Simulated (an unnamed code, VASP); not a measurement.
**Two plane-wave programs on ZrNb3**

```
Zr Nb
1.0
     4.28916    0.00000    0.00000
     0.00000    4.28916    0.00000
     0.00000    0.00000    4.28916
Zr Nb
1 3
Direct
  0.00000 0.00000 0.00000
  0.00000 0.50000 0.50000
  0.50000 0.00000 0.50000
  0.50000 0.50000 0.00000
```

Alike in both runs: functional PBE; k mesh 12 × 12 × 12; occupations gaussian, width 0.1 eV; no spin polarisation.

The unnamed code relaxed the structure, and its values are those at the end. VASP's run is a single point on that final structure, the one shown.

```csv
,VASP,unnamed code
version,VASP 6.6.1,unnamed code
potentials or method,"VASP PAW PBE potentials, release 64 (Zr_sv, Nb_sv)","scalar-relativistic, plane waves, PAW"
plane-wave cutoff (eV),520,420
valence electrons in the cell,51,51
```

The unnamed code gave:

- gap on the k mesh at the Fermi level (eV): none
- pressure (GPa): 0.0

What did VASP give for the same quantities?

gap on the k mesh at the Fermi level (eV): none; pressure (GPa): -0.3.

A gap of «none» marks a metal or a gap that the smearing closes.

How long it took:

|  | unnamed code | VASP |
| --- | --- | --- |
| wall time | 41 s | not given |
| run on | 1 thread | 1 core |
| processor | Arm Neoverse V2 | Intel Xeon 8259CL |
| launch command | `dft run input.yaml --threads 1 --pin off --max-ram 2560MiB --backend cpu --events-out ev --progress --plain --runs-dir out` | `mpirun -np 1 vasp_std > vasp.out` |

Each time is that of a single run on a shared host, so it is rough. The unnamed code's time covers its whole relaxation, of 4 steps. The unnamed code was a development build.
